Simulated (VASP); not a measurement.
# Cu4Bi2S (P-3m1) in VASP: a series of runs

Cu4Bi2S is run at these levels: PBE; tasks: single point.

Program: VASP 6.6.1. These are calculated values, not measurements. Logs are shortened: lines on timing, memory, paths and dates and some standing lists are left out, and cuts for length are marked.

## Step 1: The cell of the first run

The structure is trigonal, space group P-3m1 (No. 164). Conventional cell: a = 4.045 Å, b = 4.045 Å, c = 8.906 Å, α = 90.00°, β = 90.00°, γ = 120.00°. Within 3.2 Å of Cu (site symmetry 3m) lie 9 Cu at 2.46 to 2.82 Å and 4 Bi at 2.98 to 3.20 Å. Within 3.1 Å of Cu (site symmetry 3m) lie 7 Cu at 2.35 to 2.82 Å and 3 Bi at 2.73 Å. Bi (site symmetry 3m) has 7 Cu at 2.73 to 3.20 Å and 3 S at 2.99 Å within 3.6 Å. S (site symmetry -3m) has 6 Bi at 2.99 Å and 2 Cu at 3.28 Å and 6 S at 4.04 Å within 4.1 Å.

## Step 2: Single point, PBE (18.02 Å³/atom)

The input, INCAR:

```
PREC = Accurate ; ENCUT = 520
EDIFF = 1E-6 ; ISMEAR = 0
SIGMA = 0.1 ; LREAL = False
LASPH = True ; NELM = 60
ALGO = Normal ; ISIF = 2
LWAVE = False ; LCHARG = True
GGA = PE ; LELF = True
LVHAR = True ; NBANDS = 49
```

The input, KPOINTS:

```
regular mesh
0
Gamma
  12 12 4
```

The input, POSCAR:

```
Cu4Bi2S
1.0
    4.0445001388      0.0000000000      0.0000000000
   -2.0222500694      3.5026398658      0.0000000000
    0.0000000000      0.0000000000      8.9060631844
Cu Bi S
4 2 1
Direct
    0.3333333333      0.6666666667      0.9553605542
    0.6666666667      0.3333333333      0.0446394458
    0.0000000000      0.0000000000      0.1319063061
    0.0000000000      0.0000000000      0.8680936939
    0.3333333333      0.6666666667      0.2902906013
    0.6666666667      0.3333333333      0.7097093987
    0.0000000000      0.0000000000      0.5000000000
```

Potentials or basis: VASP PAW PBE potentials, release 64 (Cu, Bi_d, S).

On the command line:

```sh
$ cat potpaw_PBE.64/Cu/POTCAR potpaw_PBE.64/Bi_d/POTCAR potpaw_PBE.64/S/POTCAR > POTCAR
$ mpirun -np 1 vasp_std > vasp.out
```

OUTCAR:

```text
PREC = Accurate
   ENCUT = 520
   EDIFF = 1E-6
   ISMEAR = 0
   LREAL = False
   LASPH = True
   NELM = 60
   ISIF = 2
   GGA = PE

 ion  position               nearest neighbor table
   1  0.333  0.667  0.955-   4 2.46   4 2.46   4 2.46   2 2.47   2 2.47   2 2.47   5 2.98   6 3.20
                             6 3.20   6 3.20
   2  0.667  0.333  0.045-   3 2.46   3 2.46   3 2.46   1 2.47   1 2.47   1 2.47   6 2.98   5 3.20
                             5 3.20   5 3.20
   3  0.000  0.000  0.132-   4 2.35   2 2.46   2 2.46   2 2.46   5 2.73   5 2.73   5 2.73
   4  0.000  0.000  0.868-   3 2.35   1 2.46   1 2.46   1 2.46   6 2.73   6 2.73   6 2.73
   5  0.333  0.667  0.290-   3 2.73   3 2.73   3 2.73   1 2.98   7 2.99   7 2.99   7 2.99   2 3.20
                             2 3.20   2 3.20
   6  0.667  0.333  0.710-   4 2.73   4 2.73   4 2.73   2 2.98   7 2.99   7 2.99   7 2.99   1 3.20
                             1 3.20   1 3.20
   7  0.000  0.000  0.500-   5 2.99   6 2.99   5 2.99   6 2.99   6 2.99   5 2.99

  LATTYP: Found a hexagonal cell.
 ALAT       =     4.0445001388
 C/A-ratio  =     2.2020182665

  Lattice vectors:

 A1 = (   4.0445001388,   0.0000000000,   0.0000000000)
 A2 = (  -2.0222500694,   3.5026398658,   0.0000000000)
 A3 = (   0.0000000000,   0.0000000000,   8.9060631844)

Analysis of symmetry for initial positions (statically):
=====================================================================
 Subroutine PRICEL returns:
 Original cell was already a primitive cell.

 Routine SETGRP: Setting up the symmetry group for a
 hexagonal supercell.

 Subroutine GETGRP returns: Found 12 space group operations
 (whereof 12 operations were pure point group operations)
 out of a pool of 24 trial point group operations.

The static configuration has the point symmetry D_3d.

Analysis of symmetry for dynamics (positions and initial velocities):
=====================================================================
 Subroutine PRICEL returns:
 Original cell was already a primitive cell.

 Routine SETGRP: Setting up the symmetry group for a
 hexagonal supercell.

 Subroutine GETGRP returns: Found 12 space group operations
 (whereof 12 operations were pure point group operations)
 out of a pool of 24 trial point group operations.

The dynamic configuration has the point symmetry D_3d.

 Subroutine INISYM returns: Found 12 space group operations
 (whereof 12 operations are pure point group operations),
 and found     1 'primitive' translations

----------------------------------------------------------------------------------------

                                     Primitive cell

  volume of cell :     126.1671

  direct lattice vectors                    reciprocal lattice vectors
     4.044500139  0.000000000  0.000000000     0.247249342  0.142749474  0.000000000
    -2.022250069  3.502639866  0.000000000     0.000000000  0.285498949  0.000000000
     0.000000000  0.000000000  8.906063184     0.000000000  0.000000000  0.112283057

  length of vectors
     4.044500139  4.044500139  8.906063184     0.285498949  0.285498949  0.112283057

  position of ions in fractional coordinates (direct lattice)
     0.333333333  0.666666667  0.955360554
     0.666666667  0.333333333  0.044639446
     0.000000000  0.000000000  0.131906306
     0.000000000  0.000000000  0.868093694
     0.333333333  0.666666667  0.290290601
     0.666666667  0.333333333  0.709709399
     0.000000000  0.000000000  0.500000000

  ion indices of the primitive-cell ions
   primitive index   ion index
                 1           1
                 2           2
                 3           3
                 4           4
                 5           5
                 6           6
                 7           7

----------------------------------------------------------------------------------------

 KPOINTS: regular mesh

Automatic generation of k-mesh.
 Grid dimensions read from file:
 generate k-points for:   12   12    4

 Generating k-lattice:

  Cartesian coordinates                     Fractional coordinates (reciprocal lattice)
     0.020604112  0.011895790  0.000000000     0.083333333  0.000000000  0.000000000
     0.000000000  0.023791579  0.000000000     0.000000000  0.083333333  0.000000000
     0.000000000  0.000000000  0.028070764     0.000000000  0.000000000  0.250000000

  Length of vectors
     0.023791579  0.023791579  0.028070764

  Shift w.r.t. Gamma in fractional coordinates (k-lattice)
     0.000000000  0.000000000  0.000000000

 Subroutine IBZKPT returns following result:
 ===========================================

 Found     69 irreducible k-points:

 Following reciprocal coordinates:
            Coordinates               Weight
  0.000000  0.000000  0.000000      1.000000
  0.083333  0.000000  0.000000      6.000000
  0.166667  0.000000  0.000000      6.000000
  0.250000  0.000000  0.000000      6.000000
  0.333333 -0.000000  0.000000      6.000000
  0.416667  0.000000  0.000000      6.000000
[... 16 lines left out ...]
  0.166667  0.000000  0.250000      6.000000
  0.000000  0.166667  0.250000      6.000000
 [... further k-points ...]
   k-points           NKPTS =     69   k-points in BZ     NKDIM =     69   number of bands    NBANDS=     49
   number of dos      NEDOS =    301   number of ions     NIONS =      7
   total plane-waves  NPLWV =  63000
   dimension x,y,z NGX =    30 NGY =   30 NGZ =   70
   dimension x,y,z NGXF=    60 NGYF=   60 NGZF=  140
   ions per type =               4   2   1
   NGX,Y,Z   is equivalent  to a cutoff of  12.33, 12.33, 13.07 a.u.
   NGXF,Y,Z  is equivalent  to a cutoff of  24.66, 24.66, 26.13 a.u.
 SYSTEM =  unknown system
   PREC   = accura    normal or accurate (medium, high low for compatibility)
   ISTART =      0    job   : 0-new  1-cont  2-samecut
   ICHARG =      2    charge: 1-file 2-atom 10-const
   ISPIN  =      1    spin polarized calculation?
   LNONCOLLINEAR =      F non collinear calculations
   LSORBIT =      F    spin-orbit coupling
   LASPH  =      T    aspherical Exc in radial PAW
   ENCUT  =  520.0 eV  38.22 Ry    6.18 a.u.   7.52  7.52 16.56*2*pi/ulx,y,z
   NELM   =     60;   NELMIN=  2; NELMDL= -5     # of ELM steps
   EDIFF  = 0.1E-05   stopping-criterion for ELM
   LREAL  =      F    real-space projection
   EDIFFG = 0.1E-04   stopping-criterion for IOM
   NSW    =      0    number of steps for IOM
   IBRION =     -1    ionic relax: 0-MD 1-quasi-New 2-CG
   NFREE  =      0    steps in history (QN), initial steepest desc. (CG)
   ISIF   =      2    stress and relaxation
   ISYM   =      2    0-nonsym 1-usesym 2-fastsym
   POTIM  = 0.5000    time-step for ionic-motion
   TEBEG  =    0.0;   TEEND  =   0.0 temperature during run
   PSTRESS=    0.0 pullay stress
   NELECT =      80.0000    total number of electrons
   NUPDOWN=      -1.0000    fix difference up-down
   EMIN   =  10.00;   EMAX   =-10.00  energy-range for DOS
   EFERMI =   0.00;   METHOD = LEGACY
   ISMEAR =     0;   SIGMA  =   0.10  broadening in eV -4-tet -1-fermi 0-gaus
   EFERMI_NEDOS =   21; number of points for ismear=-14 and -15
   IALGO  =     38    algorithm
   IMIX   =      4    mixing-type and parameters
     AMIX     =   0.40;   BMIX     =  1.00
     AMIX_MAG =   1.60;   BMIX_MAG =  1.00
  volume/ion in A,a.u.               =      18.02       121.63
  Fermi-wavevector in a.u.,A,eV,Ry     =   1.406445  2.657796 26.913519  1.978088
  Thomas-Fermi vector in A             =   2.528805
   LORBIT       =      0    0 simple, 1 ext, 2 COOP (PROOUT), +10 PAW based schemes
   GGA     = PE    functional components
   LHFCALC =     F    Hartree Fock is set to
   AEXX    =    0.0000 exact exchange contribution
   IVDW    =     0    specifies the selected vdW correction
   LEPSILON=     F    determine dielectric tensor
   LRPA    =     F    only Hartree local field effects (RPA)
 non-spin polarized calculation
 Gauss-broadening in eV      SIGMA  =   0.10
  energy-cutoff  :      520.00
  volume of cell :      126.17
 maximum number of plane-waves:      3430
   NGX = 15   NGY = 15   NGZ = 33

 number of electron      80.0000064 magnetization

 Free energy of the ion-electron system (eV)
  ---------------------------------------------------
  ext. energy  EPLUGINS =         0.00000000
  ---------------------------------------------------
  free energy    TOTEN  =       -25.95408288 eV

  energy without entropy =      -25.94189390  energy(sigma->0) =      -25.94798839

 E-fermi :   7.7126     XC(G=0): -11.1778

 val. band max:        7.7077471134   @ k =   0.5000   0.0000   0.0000
 cond. band min:       7.7160131240   @ k =   0.3333   0.2500   0.0000
 fundamental gap:      0.0082660106
 Fermi energy:         7.7125834752

 k-point     1 :       0.0000    0.0000    0.0000
  band No.  band energies     occupation
      1     -15.3233      2.00000
      2     -15.3233      2.00000
      3     -15.3208      2.00000
      4     -15.3208      2.00000
      5     -15.3155      2.00000
      6     -15.3118      2.00000
[... 41 lines left out ...]
     48      12.9341      0.00000
     49      12.9341      0.00000

 k-point     2 :       0.0833    0.0000    0.0000
  band No.  band energies     occupation
      1     -15.3237      2.00000
      2     -15.3217      2.00000
      3     -15.3214      2.00000
      4     -15.3190      2.00000
      5     -15.3140      2.00000
      6     -15.3105      2.00000
[... 41 lines left out ...]
     48      13.2115      0.00000
     49      13.4643      0.00000

 k-point     3 :       0.1667    0.0000    0.0000
  band No.  band energies     occupation
      1     -15.3254      2.00000
      2     -15.3229      2.00000
      3     -15.3179      2.00000
      4     -15.3145      2.00000
      5     -15.3103      2.00000
      6     -15.3066      2.00000
[... 1081 lines left out ...]
     48      13.2599      0.00000
     49      13.8489      0.00000

 k-point    24 :       0.0000    0.1667    0.2500
  band No.  band energies     occupation
      1     -15.3254      2.00000
      2     -15.3229      2.00000
      3     -15.3179      2.00000
      4     -15.3145      2.00000
      5     -15.3104      2.00000
      6     -15.3066      2.00000
[... 41 lines left out ...]
     48      13.2695      0.00000
     49      14.1412      0.00000

 [... further k-points ...]
[... 5 lines left out ...]
  --------------------------------------------------------------------------------------
  -------------------------------------------------------------------------------------
  Total        4.5214816      4.5214816      4.4314995      0.0000000      0.0000000      0.0000000
  in kB       57.4176264     57.4176264     56.2749577      0.0000000      0.0000000      0.0000000
  external PRESSURE =      57.0367368 kB  Pullay stress =       0.0000000 kB

 VOLUME and BASIS-vectors are now :
 -----------------------------------------------------------------------------
  energy-cutoff  :      520.00
  volume of cell :      126.17
      direct lattice vectors                 reciprocal lattice vectors
     4.044500139  0.000000000  0.000000000     0.247249342  0.142749474  0.000000000
    -2.022250069  3.502639866  0.000000000     0.000000000  0.285498949  0.000000000
     0.000000000  0.000000000  8.906063184     0.000000000  0.000000000  0.112283057

 POSITION                                       TOTAL-FORCE (eV/Angst)
 -----------------------------------------------------------------------------------
     -0.00000      2.33509      8.50850         0.000000      0.000000     -0.009080
      2.02225      1.16755      0.39756        -0.000000     -0.000000      0.009080
      0.00000      0.00000      1.17477         0.000000      0.000000      0.016828
      0.00000      0.00000      7.73130        -0.000000     -0.000000     -0.016828
     -0.00000      2.33509      2.58535        -0.000000     -0.000000      0.017227
      2.02225      1.16755      6.32072         0.000000      0.000000     -0.017227
      0.00000      0.00000      4.45303         0.000000      0.000000      0.000000
 -----------------------------------------------------------------------------------
    total drift:                                0.000000      0.000000      0.000000

  FREE ENERGIE OF THE ION-ELECTRON SYSTEM (eV)
  ---------------------------------------------------
  free  energy   TOTEN  =       -25.9540828820 eV

  energy  without entropy=      -25.9418938997  energy(sigma->0) =      -25.94798839
```

It took 8.3 min on 1 thread of Oxide Virtual Turin-like, shared host; peak memory 0.44 GiB.

What came out:

```
Free energy            : -25.9541 eV
Pressure               : 5.7 GPa
Largest force          : 0.017 eV/Å
Band gap on the k mesh : zero (bands 40 and 41 overlap by 2.24 eV)
```

Forces in eV/Å, atoms in the order of the input:
```
Cu   0.000  0.000 -0.009
Cu   0.000  0.000  0.009
Cu   0.000  0.000  0.017
Cu   0.000  0.000 -0.017
Bi   0.000  0.000  0.017
Bi   0.000  0.000 -0.017
S    0.000  0.000  0.000
```

Caveat: the cell stands under pressure; spin-orbit coupling is left out, which moves the levels of the heavy elements. With open d or f shells a metallic result of PBE can be an artefact of self-interaction; +U or a hybrid may open a gap.

## Step 3: Single point, PBE

This run uses another cell than the first one, of 19.17 Å³/atom.

The input, INCAR:

```
SYSTEM = Cu4Bi2S
PREC = Accurate
ENCUT = 520
EDIFF = 1E-7
ISMEAR = 0
SIGMA = 0.1
LREAL = .FALSE.
LASPH = .TRUE.
NELM = 60
ALGO = Normal
ISIF = 2
LWAVE = .FALSE.
LCHARG = .FALSE.
GGA = PE
NBANDS = 49
```

The input, KPOINTS:

```
Automatic mesh
0
G
  12 12 4
  0 0 0
```

The input, POSCAR:

```
Cu4Bi2S
1.0
    4.1185588705      0.0000000000      0.0000000000
   -2.0592794352      3.5667766089      0.0000000000
    0.0000000000      0.0000000000      9.1368621223
Cu Bi S
4 2 1
Direct
    0.3333333333      0.6666666667      0.9579231174
    0.6666666667      0.3333333333      0.0420768826
    0.0000000000      0.0000000000      0.1296081480
    0.0000000000      0.0000000000      0.8703918520
    0.3333333333      0.6666666667      0.2879454236
    0.6666666667      0.3333333333      0.7120545764
    0.0000000000      0.0000000000      0.5000000000
```

Potentials or basis: VASP PAW PBE potentials, release 64 (Cu, Bi_d, S).

On the command line:

```sh
$ cat potpaw_PBE.64/Cu/POTCAR potpaw_PBE.64/Bi_d/POTCAR potpaw_PBE.64/S/POTCAR > POTCAR
$ mpirun -np 1 vasp_std > vasp.out
```

Run time: 12 min. Hardware: 1 thread of Oxide Virtual Turin-like, shared host; peak memory 0.48 GiB.

It converged, with:

```
Free energy            : -26.0945 eV
Pressure               : 0.1 GPa
Largest force          : 0.018 eV/Å
Band gap on the k mesh : zero (bands 40 and 41 overlap by 2.18 eV)
```

Forces on the atoms (eV/Å):
```
Cu   0.000  0.000 -0.007
Cu   0.000  0.000  0.007
Cu   0.000  0.000  0.018
Cu   0.000  0.000 -0.018
Bi   0.000  0.000  0.017
Bi   0.000  0.000 -0.017
S    0.000  0.000  0.000
```

Stress tensor (GPa, compression positive):
```
 0.13  0.00  0.00
 0.00  0.13  0.00
 0.00  0.00 -0.02
```

Levels at points of the mesh, in eV from the Fermi level:
```csv
k point,band 38,band 39,band 40,band 41,band 42,band 43
"(0.00, 0.00, 0.00)",-0.47,0.80,1.37,1.37,2.17,2.17
"(0.50, 0.00, 0.00)",-1.83,-1.14,-0.19,-0.06,0.37,0.53
"(0.00, 0.00, 0.50)",-1.47,1.34,1.34,2.08,2.19,2.19
"(0.50, 0.00, 0.50)",-1.72,-1.65,-1.12,-0.14,1.71,2.08
```

Caveat: spin-orbit coupling is left out, which moves the levels of the heavy elements. With open d or f shells a metallic result of PBE can be an artefact of self-interaction; +U or a hybrid may open a gap.

## Step 4: Single point, PBE

This run uses another cell than the first one, of 19.17 Å³/atom.

The input, INCAR:

```
SYSTEM = Cu4Bi2S
ALGO     = Normal         ! electronic algorithm
EDIFF    = 1E-6           ! SCF threshold, eV
ENCUT    = 520            ! plane-wave cutoff, eV
GGA      = PE             ! functional
ISIF     = 2              ! what is computed and relaxed
ISMEAR   = 0              ! smearing method
LASPH    = .True.         ! aspherical terms in the spheres
LCHARG   = .False.        ! write CHGCAR
LREAL    = .False.        ! projectors in reciprocal space
LWAVE    = .False.        ! write WAVECAR
NBANDS   = 49             ! bands
NELM     = 60             ! most SCF steps
PREC     = Accurate       ! precision mode
SIGMA    = 0.1            ! smearing width, eV
```

The input, KPOINTS:

```
k-points
0
Gamma
  12 12 4
  0 0 0
```

The input, POSCAR:

```
Cu4Bi2S
1.0
    4.1196302215      0.0000000000      0.0000000000
   -2.0598151107      3.5677044260      0.0000000000
    0.0000000000      0.0000000000      9.1321482101
Cu Bi S
4 2 1
Direct
    0.3333333333      0.6666666667      0.9579355198
    0.6666666667      0.3333333333      0.0420644802
    0.0000000000      0.0000000000      0.1296653044
    0.0000000000      0.0000000000      0.8703346956
    0.3333333333      0.6666666667      0.2879085513
    0.6666666667      0.3333333333      0.7120914487
    0.0000000000      0.0000000000      0.5000000000
```

On the command line:

```sh
$ cat potpaw_PBE.64/Cu/POTCAR potpaw_PBE.64/Bi_d/POTCAR potpaw_PBE.64/S/POTCAR > POTCAR
$ mpirun -np 1 vasp_std > vasp.out
```

Run time: 16 min. Hardware: 1 thread of Oxide Virtual Turin-like, shared host; peak memory 0.48 GiB.

The run converged. Its results:

* Free energy: -26.0945 eV
* Pressure: 0.1 GPa
* Largest force: 0.019 eV/Å
* Band gap on the k mesh: zero (bands 40 and 41 overlap by 2.18 eV)

Forces on the atoms (eV/Å):
```
Cu   0.000  0.000 -0.008
Cu   0.000  0.000  0.008
Cu   0.000  0.000  0.017
Cu   0.000  0.000 -0.017
Bi   0.000  0.000  0.019
Bi   0.000  0.000 -0.019
S    0.000  0.000  0.000
```

Stress tensor (GPa, compression positive):
```
0.14 0.00 0.00
0.00 0.14 0.00
0.00 0.00 0.03
```

Levels at points of the mesh, in eV from the Fermi level:
```
           k point  band 37  band 38  band 39  band 40  band 41  band 42  band 43  band 44
(0.00, 0.00, 0.00)    -1.82    -0.47     0.80     1.37     1.37     2.17     2.17     3.85
(0.50, 0.00, 0.00)    -1.84    -1.83    -1.14    -0.20    -0.06     0.37     0.52     3.07
(0.00, 0.00, 0.50)    -1.52    -1.46     1.34     1.34     2.09     2.19     2.19     3.30
(0.50, 0.00, 0.50)    -1.81    -1.72    -1.65    -1.12    -0.14     1.70     2.08     2.28
```

Caveat: spin-orbit coupling is left out, which moves the levels of the heavy elements.

## Step 5: Summary

| cell | gap on the mesh (eV) | pressure (GPa) | largest force (eV/Å) |
| --- | --- | --- | --- |
| a = 4.045, b = 4.045, c = 8.906 Å, angles 90.0, 90.0, 120.0°, 7 atoms, atomic positions A | none | 5.7 | 0.02 |
| a = 4.119, b = 4.119, c = 9.137 Å, angles 90.0, 90.0, 120.0°, 7 atoms, atomic positions B | none | 0.1 | 0.02 |
| a = 4.120, b = 4.120, c = 9.132 Å, angles 90.0, 90.0, 120.0°, 7 atoms, atomic positions B | none | 0.1 | 0.02 |

Alike in all rows: task single point; level PBE; potentials or basis VASP PAW PBE potentials, release 64 (Cu, Bi_d, S); no spin polarisation; k mesh 12 × 12 × 4; cutoff (eV) 520; smearing gaussian 0.1 eV.

Caveats: spin-orbit coupling is left out, which moves the levels of the heavy elements; the cell stands under pressure (at least some runs).

Absolute energies hang on the potentials; compare differences alone.
